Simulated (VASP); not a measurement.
# ZrC (Fm-3m) in VASP: notebook

ZrC is run at these levels: r2SCAN; tasks: single point, relaxation of cell and atoms.

All numbers are computed with VASP 6.6.1; they aren't measurements. Logs are shortened: lines on timing, memory, paths and dates and some standing lists are left out, and cuts for length are marked.

### 1 The cell of the first run

Symmetry: Fm-3m, No. 225, cubic system. The conventional cell has a = 4.712 Å, b = 4.712 Å, c = 4.712 Å, α = 90.00°, β = 90.00°, γ = 90.00°. Within 3.1 Å of Zr (site symmetry m-3m) lie 6 C at 2.36 Å. C (site symmetry m-3m) has 6 Zr at 2.36 Å within 3.1 Å.

### 2 Single point, r2SCAN

POSCAR

```
ZrC
1.0
    0.0000000000      2.3558979967      2.3558979967
    2.3558979967      0.0000000000      2.3558979967
    2.3558979967      2.3558979967      0.0000000000
Zr C
1 1
Direct
    0.5000000000      0.5000000000      0.5000000000
    0.0000000000      0.0000000000      0.0000000000
```

INCAR.step1

```
SYSTEM = ZrC
PREC = Accurate
ENCUT = 520
ISMEAR = -1
SIGMA = 0.1
LREAL = .False.
LASPH = .True.
NELM = 100
NBANDS = 15
GGA = PE
ALGO = Normal
EDIFF = 1E-4
LWAVE = .True.
LCHARG = .False.
```

INCAR.step2

```
SYSTEM = ZrC
PREC = Accurate
ENCUT = 520
EDIFF = 1E-6
ISMEAR = -1
SIGMA = 0.1
LREAL = .False.
LASPH = .True.
NELM = 100
ALGO = Normal
ISIF = 2
LWAVE = .False.
LCHARG = .False.
METAGGA = R2SCAN
LMIXTAU = .True.
NBANDS = 15
ISTART = 1
```

KPOINTS

```
regular mesh
0
Gamma
  14 14 14
  0 0 0
```

Potentials or basis: VASP PAW PBE potentials, release 64 (Zr_sv, C).

Started as:

```sh
cat potpaw_PBE.64/Zr_sv/POTCAR potpaw_PBE.64/C/POTCAR > POTCAR
cp INCAR.step1 INCAR
mpirun -np 1 vasp_std > vasp.out
cp INCAR.step2 INCAR
mpirun -np 1 vasp_std > vasp.out
```

OUTCAR:

```text
SYSTEM = ZrC
   PREC = Accurate
   ENCUT = 520
   EDIFF = 1E-6
   ISMEAR = -1
   LREAL = .False.
   LASPH = .True.
   NELM = 100
   ISIF = 2
   METAGGA = R2SCAN
   ISTART = 1

 ion  position               nearest neighbor table
   1  0.500  0.500  0.500-   2 2.36   2 2.36   2 2.36   2 2.36   2 2.36   2 2.36
   2  0.000  0.000  0.000-   1 2.36   1 2.36   1 2.36   1 2.36   1 2.36   1 2.36

  LATTYP: Found a face centered cubic cell.
 ALAT       =     4.7117959934

  Lattice vectors:

 A1 = (   0.0000000000,   2.3558979967,   2.3558979967)
 A2 = (   2.3558979967,   0.0000000000,   2.3558979967)
 A3 = (   2.3558979967,   2.3558979967,   0.0000000000)

Analysis of symmetry for initial positions (statically):
=====================================================================
 Subroutine PRICEL returns:
 Original cell was already a primitive cell.

 Routine SETGRP: Setting up the symmetry group for a
 face centered cubic supercell.

 Subroutine GETGRP returns: Found 48 space group operations
 (whereof 48 operations were pure point group operations)
 out of a pool of 48 trial point group operations.

The static configuration has the point symmetry O_h .

Analysis of symmetry for dynamics (positions and initial velocities):
=====================================================================
 Subroutine PRICEL returns:
 Original cell was already a primitive cell.

 Routine SETGRP: Setting up the symmetry group for a
 face centered cubic supercell.

 Subroutine GETGRP returns: Found 48 space group operations
 (whereof 48 operations were pure point group operations)
 out of a pool of 48 trial point group operations.

The dynamic configuration has the point symmetry O_h .

 Subroutine INISYM returns: Found 48 space group operations
 (whereof 48 operations are pure point group operations),
 and found     1 'primitive' translations

----------------------------------------------------------------------------------------

                                     Primitive cell

  volume of cell :      26.1517

  direct lattice vectors                    reciprocal lattice vectors
     0.000000000  2.355897997  2.355897997    -0.212233297  0.212233297  0.212233297
     2.355897997  0.000000000  2.355897997     0.212233297 -0.212233297  0.212233297
     2.355897997  2.355897997  0.000000000     0.212233297  0.212233297 -0.212233297

  length of vectors
     3.331742899  3.331742899  3.331742899     0.367598854  0.367598854  0.367598854

  position of ions in fractional coordinates (direct lattice)
     0.500000000  0.500000000  0.500000000
     0.000000000  0.000000000  0.000000000

  ion indices of the primitive-cell ions
   primitive index   ion index
                 1           1
                 2           2

----------------------------------------------------------------------------------------

 KPOINTS: regular mesh

Automatic generation of k-mesh.
 Grid dimensions read from file:
 generate k-points for:   14   14   14

 Generating k-lattice:

  Cartesian coordinates                     Fractional coordinates (reciprocal lattice)
    -0.015159521  0.015159521  0.015159521     0.071428571  0.000000000  0.000000000
     0.015159521 -0.015159521  0.015159521     0.000000000  0.071428571  0.000000000
     0.015159521  0.015159521 -0.015159521     0.000000000  0.000000000  0.071428571

  Length of vectors
     0.026257061  0.026257061  0.026257061

  Shift w.r.t. Gamma in fractional coordinates (k-lattice)
     0.000000000  0.000000000  0.000000000

 Subroutine IBZKPT returns following result:
 ===========================================

 Found    104 irreducible k-points:

 Following reciprocal coordinates:
            Coordinates               Weight
  0.000000  0.000000  0.000000      1.000000
  0.071429  0.000000  0.000000      8.000000
  0.142857  0.000000  0.000000      8.000000
  0.214286  0.000000  0.000000      8.000000
  0.285714  0.000000  0.000000      8.000000
  0.357143  0.000000  0.000000      8.000000
[... 16 lines left out ...]
  0.214286  0.142857  0.000000     24.000000
  0.285714  0.142857  0.000000     24.000000
 [... further k-points ...]
   k-points           NKPTS =    104   k-points in BZ     NKDIM =    104   number of bands    NBANDS=     15
   number of dos      NEDOS =    301   number of ions     NIONS =      2
   total plane-waves  NPLWV =  21952
   dimension x,y,z NGX =    28 NGY =   28 NGZ =   28
   dimension x,y,z NGXF=    56 NGYF=   56 NGZF=   56
   ions per type =               1   1
   NGX,Y,Z   is equivalent  to a cutoff of  13.97, 13.97, 13.97 a.u.
   NGXF,Y,Z  is equivalent  to a cutoff of  27.94, 27.94, 27.94 a.u.
 SYSTEM =  ZrC
   PREC   = accura    normal or accurate (medium, high low for compatibility)
   ISTART =      1    job   : 0-new  1-cont  2-samecut
   ICHARG =      0    charge: 1-file 2-atom 10-const
   ISPIN  =      1    spin polarized calculation?
   LNONCOLLINEAR =      F non collinear calculations
   LSORBIT =      F    spin-orbit coupling
   LASPH  =      T    aspherical Exc in radial PAW
   ENCUT  =  520.0 eV  38.22 Ry    6.18 a.u.   6.19  6.19  6.19*2*pi/ulx,y,z
   NELM   =    100;   NELMIN=  2; NELMDL=  0     # of ELM steps
   EDIFF  = 0.1E-05   stopping-criterion for ELM
   LREAL  =      F    real-space projection
   EDIFFG = 0.1E-04   stopping-criterion for IOM
   NSW    =      0    number of steps for IOM
   IBRION =     -1    ionic relax: 0-MD 1-quasi-New 2-CG
   NFREE  =      0    steps in history (QN), initial steepest desc. (CG)
   ISIF   =      2    stress and relaxation
   ISYM   =      2    0-nonsym 1-usesym 2-fastsym
   POTIM  = 0.5000    time-step for ionic-motion
   TEBEG  =    0.0;   TEEND  =   0.0 temperature during run
   PSTRESS=    0.0 pullay stress
   NELECT =      16.0000    total number of electrons
   NUPDOWN=      -1.0000    fix difference up-down
   EMIN   =  10.00;   EMAX   =-10.00  energy-range for DOS
   EFERMI =   0.00;   METHOD = LEGACY
   ISMEAR =    -1;   SIGMA  =   0.10  broadening in eV -4-tet -1-fermi 0-gaus
   EFERMI_NEDOS =   21; number of points for ismear=-14 and -15
   IALGO  =     38    algorithm
   IMIX   =      4    mixing-type and parameters
     AMIX     =   0.40;   BMIX     =  1.00
     AMIX_MAG =   1.60;   BMIX_MAG =  1.00
  volume/ion in A,a.u.               =      13.08        88.24
  Fermi-wavevector in a.u.,A,eV,Ry     =   1.389787  2.626317 26.279772  1.931509
  Thomas-Fermi vector in A             =   2.513785
   LORBIT       =      0    0 simple, 1 ext, 2 COOP (PROOUT), +10 PAW based schemes
   METAGGA = R2SCAN    functional components
   LHFCALC =     F    Hartree Fock is set to
   AEXX    =    0.0000 exact exchange contribution
   IVDW    =     0    specifies the selected vdW correction
   LEPSILON=     F    determine dielectric tensor
   LRPA    =     F    only Hartree local field effects (RPA)
 non-spin polarized calculation
  energy-cutoff  :      520.00
  volume of cell :       26.15
 maximum number of plane-waves:       725
 NGX is ok and might be reduce to    28

 number of electron      16.0000000 magnetization

 Free energy of the ion-electron system (eV)
  ---------------------------------------------------
  ext. energy  EPLUGINS =         0.00000000
  ---------------------------------------------------
  free energy    TOTEN  =       -34.72887046 eV

  energy without entropy =      -34.71996474  energy(sigma->0) =      -34.72441760

 E-fermi :   9.5761     XC(G=0): -12.9037

 val. band max:        9.5606733788   @ k =   0.5000   0.5000   0.0000
 cond. band min:       9.6158250314   @ k =   0.3571   0.2857   0.0000
 fundamental gap:      0.0551516527
 Fermi energy:         9.5760645526

 k-point     1 :       0.0000    0.0000    0.0000
  band No.  band energies     occupation
      1     -40.2876      2.00000
      2     -17.2942      2.00000
      3     -17.2942      2.00000
      4     -17.2942      2.00000
      5      -2.4488      2.00000
      6      10.4846      0.00023
      7      10.4846      0.00023
      8      10.4846      0.00023
      9      10.8766      0.00000
     10      10.8766      0.00000
     11      10.8766      0.00000
     12      12.5089      0.00000
     13      12.5089      0.00000
     14      17.4255      0.00000
     15      20.6821      0.00000

 k-point     2 :       0.0714    0.0000    0.0000
  band No.  band energies     occupation
      1     -40.2825      2.00000
      2     -17.3404      2.00000
      3     -17.2980      2.00000
      4     -17.2980      2.00000
      5      -2.3308      2.00000
      6       9.6588      0.60845
      7       9.8410      0.13207
      8       9.8410      0.13207
      9      11.1067      0.00000
     10      11.1067      0.00000
     11      11.4323      0.00000
     12      13.1718      0.00000
     13      13.1718      0.00000
     14      17.6895      0.00000
     15      21.0030      0.00000

 k-point     3 :       0.1429    0.0000    0.0000
  band No.  band energies     occupation
      1     -40.2683      2.00000
      2     -17.4676      2.00000
      3     -17.3086      2.00000
      4     -17.3086      2.00000
      5      -1.9925      2.00000
      6       8.5052      1.99996
      7       8.9101      1.99744
      8       8.9101      1.99744
      9      11.4813      0.00000
     10      11.4813      0.00000
     11      11.9192      0.00000
     12      14.4585      0.00000
     13      14.4585      0.00000
     14      18.3466      0.00000
     15      21.8533      0.00000
[... 343 lines left out ...]
 k-point    23 :       0.2143    0.1429    0.0000
  band No.  band energies     occupation
      1     -40.2465      2.00000
      2     -17.5676      2.00000
      3     -17.3731      2.00000
      4     -17.3635      2.00000
      5      -1.5692      2.00000
      6       6.8866      2.00000
      7       8.7810      1.99930
      8       9.0333      1.99126
      9      10.2628      0.00208
     10      12.8169      0.00000
     11      13.3376      0.00000
     12      13.9061      0.00000
     13      15.9269      0.00000
     14      19.8604      0.00000
     15      23.1058      0.00000

 k-point    24 :       0.2857    0.1429    0.0000
  band No.  band energies     occupation
      1     -40.2264      2.00000
      2     -17.7249      2.00000
      3     -17.3955      2.00000
      4     -17.3804      2.00000
      5      -1.1289      2.00000
      6       6.2462      2.00000
      7       7.9458      2.00000
      8       8.4076      1.99998
      9      10.7142      0.00002
     10      13.2919      0.00000
     11      13.8177      0.00000
     12      15.1322      0.00000
     13      16.9731      0.00000
     14      20.4750      0.00000
     15      23.8554      0.00000

 [... further k-points ...]
[... 5 lines left out ...]
  --------------------------------------------------------------------------------------
  -------------------------------------------------------------------------------------
  Total        0.0290918      0.0290918      0.0290918      0.0000000      0.0000000     -0.0000000
  in kB        1.7823047      1.7823047      1.7823047      0.0000000      0.0000000     -0.0000000
  external PRESSURE =       1.7823047 kB  Pullay stress =       0.0000000 kB

 VOLUME and BASIS-vectors are now :
 -----------------------------------------------------------------------------
  energy-cutoff  :      520.00
  volume of cell :       26.15
      direct lattice vectors                 reciprocal lattice vectors
     0.000000000  2.355897997  2.355897997    -0.212233297  0.212233297  0.212233297
     2.355897997  0.000000000  2.355897997     0.212233297 -0.212233297  0.212233297
     2.355897997  2.355897997  0.000000000     0.212233297  0.212233297 -0.212233297

 POSITION                                       TOTAL-FORCE (eV/Angst)
 -----------------------------------------------------------------------------------
      2.35590      2.35590      2.35590         0.000000     -0.000000      0.000000
      0.00000      0.00000      0.00000        -0.000000      0.000000     -0.000000
 -----------------------------------------------------------------------------------
    total drift:                                0.000000      0.000000      0.000000

  FREE ENERGIE OF THE ION-ELECTRON SYSTEM (eV)
  ---------------------------------------------------
  free  energy   TOTEN  =       -34.7288704571 eV

  energy  without entropy=      -34.7199647445  energy(sigma->0) =      -34.72441760
```

Run time: 2 min. Hardware: 1 thread of AMD EPYC 9R45 (Zen 5), shared host; peak memory 0.16 GiB.

What came out:

| Quantity | Value |
| --- | --- |
| Free energy | -34.7289 eV |
| Pressure | 0.2 GPa |
| Band gap on the k mesh | zero (bands 8 and 9 overlap by 1.31 eV) |

Caveat: the PAW data sets were made with another functional, which shifts forces and pressure a little.

### 3 Single point, r2SCAN

This run uses another cell than the first one, of 13.04 Å³/atom.

POSCAR

```
ZrC
1.0
    0.0000000000      2.3536277794      2.3536277794
    2.3536277794      0.0000000000      2.3536277794
    2.3536277794      2.3536277794      0.0000000000
Zr C
1 1
Direct
    0.5000000000      0.5000000000      0.5000000000
    0.0000000000      0.0000000000      0.0000000000
```

INCAR.step1

```
SYSTEM = ZrC
ALGO = Normal
EDIFF = 1E-4
ENCUT = 520
GGA = PE
ISMEAR = -4
LASPH = .TRUE.
LCHARG = .FALSE.
LREAL = .FALSE.
LWAVE = .TRUE.
NBANDS = 15
NELM = 60
PREC = Accurate
SIGMA = 0.1
```

INCAR.step2

```
SYSTEM = ZrC
ALGO = Normal
EDIFF = 1E-6
ENCUT = 520
ISIF = 2
ISMEAR = -4
ISTART = 1
LASPH = .TRUE.
LCHARG = .TRUE.
LELF = .TRUE.
LMIXTAU = .TRUE.
LREAL = .FALSE.
LVHAR = .TRUE.
LWAVE = .FALSE.
METAGGA = R2SCAN
NBANDS = 15
NELM = 60
PREC = Accurate
SIGMA = 0.1
```

KPOINTS

```
k-points
0
G
  14 14 14
  0 0 0
```

Potentials or basis: VASP PAW PBE potentials, release 64 (Zr_sv, C).

Started as:

```sh
cat potpaw_PBE.64/Zr_sv/POTCAR potpaw_PBE.64/C/POTCAR > POTCAR
cp INCAR.step1 INCAR
mpirun -np 1 vasp_std > vasp.out
cp INCAR.step2 INCAR
mpirun -np 1 vasp_std > vasp.out
```

Wall time 2.1 min (1 thread of AMD EPYC 9R45 (Zen 5), shared host); peak memory 0.17 GiB.

Results (log left out):

| Quantity | Value |
| --- | --- |
| Free energy | -34.7182 eV |
| Pressure | 0.8 GPa |
| Band gap on the k mesh | zero (bands 8 and 9 overlap by 1.31 eV) |

Levels at points of the mesh, in eV from the Fermi level:
```
           k point  band 5  band 6  band 7  band 8  band 9  band 10  band 11  band 12
(0.00, 0.00, 0.00)  -12.07    0.87    0.87    0.87    1.26     1.26     1.26     2.90
(0.50, 0.00, 0.00)   -8.99   -5.51   -3.14   -3.14    4.74     4.74     5.64     6.90
(0.50, 0.50, 0.00)  -10.94   -2.27   -1.67   -0.05   -0.05     4.55     5.90     5.90
```

Caveat: the PAW data sets were made with another functional, which shifts forces and pressure a little; tetrahedron occupations give inexact forces and stress in metals.

### 4 Relaxation of cell and atoms, r2SCAN

This run uses another cell than the first one, of 13.23 Å³/atom.

POSCAR

```
ZrC
1.0
    0.0000000000      2.3650000000      2.3650000000
    2.3650000000      0.0000000000      2.3650000000
    2.3650000000      2.3650000000      0.0000000000
Zr C
1 1
Direct
    0.5000000000      0.5000000000      0.5000000000
    0.0000000000      0.0000000000      0.0000000000
```

INCAR.step1

```
SYSTEM = ZrC
  PREC = Accurate
  ENCUT = 600
  ISMEAR = -1
  SIGMA = 0.1
  LREAL = .FALSE.
  LASPH = .TRUE.
  NELM = 100
  GGA = PE
  ALGO = Normal
  EDIFF = 1E-4
  LWAVE = .TRUE.
  LCHARG = .FALSE.
```

INCAR.step2

```
SYSTEM = ZrC
  PREC = Accurate
  ENCUT = 600
  EDIFF = 1E-6
  ISMEAR = -1
  SIGMA = 0.1
  LREAL = .FALSE.
  LASPH = .TRUE.
  NELM = 100
  ALGO = Normal
  ISIF = 3
  LWAVE = .FALSE.
  LCHARG = .FALSE.
  METAGGA = R2SCAN
  LMIXTAU = .TRUE.
  IBRION = 2
  NSW = 100
  EDIFFG = -0.002
  ISTART = 1
```

KPOINTS

```
Automatic mesh
0
G
  14 14 14
  0 0 0
```

Started as:

```sh
cat potpaw_PBE.64/Zr_sv/POTCAR potpaw_PBE.64/C/POTCAR > POTCAR
cp INCAR.step1 INCAR
mpirun -np 1 vasp_std > vasp.out
cp INCAR.step2 INCAR
mpirun -np 1 vasp_std > vasp.out
```

It took 4.4 min on 1 thread of AMD EPYC 9R45 (Zen 5), shared host; peak memory 0.18 GiB.

It converged, with:

* Free energy: -34.7288 eV
* Relaxed volume: 13.08 Å³/atom
* Relaxed cell: a = 3.332 Å, b = 3.332 Å, c = 3.332 Å, α = 60.00°, β = 60.00°, γ = 60.00°
* Space group after relaxing (to 0.1 Å): Fm-3m (No. 225)
* Energy gained by relaxing: 1.2 meV/atom
* Ionic steps: 3
* Pressure after relaxing: 0.0 GPa
* Band gap on the k mesh: zero (bands 8 and 9 overlap by 1.31 eV)

The path:
| step | energy change (eV) | largest force (eV/Å) | pressure (GPa) | volume (Å³) |
| --- | --- | --- | --- | --- |
| 1 | 0.0000 | 0.0000 | -2.52 | 26.46 |
| 2 | 0.0045 | 0.0000 | 4.54 | 25.67 |
| 3 | -0.0024 | 0.0000 | -0.01 | 26.16 |

Final structure:
```
Zr C
1.0
     0.00000    2.35618    2.35618
     2.35618    0.00000    2.35618
     2.35618    2.35618    0.00000
Zr C
1 1
Direct
  0.50000 0.50000 0.50000
  0.00000 0.00000 0.00000
```

Levels at points of the mesh, in eV from the Fermi level:
```tsv
k point	band 4	band 5	band 6	band 7	band 8	band 9	band 10	band 11	band 12
(0.00, 0.00, 0.00)	-26.87	-12.02	0.91	0.91	0.91	1.30	1.30	1.30	2.93
(0.50, 0.00, 0.00)	-26.95	-8.95	-5.45	-3.09	-3.09	4.76	4.76	5.65	6.93
(0.50, 0.50, 0.00)	-27.15	-10.88	-2.23	-1.62	-0.02	-0.02	4.57	5.92	5.92
```

Caveat: the PAW data sets were made with another functional, which shifts forces and pressure a little.

[end of part 1 of 2]

The gap in the log of VASP goes by the Fermi energy; the results here count the filled bands.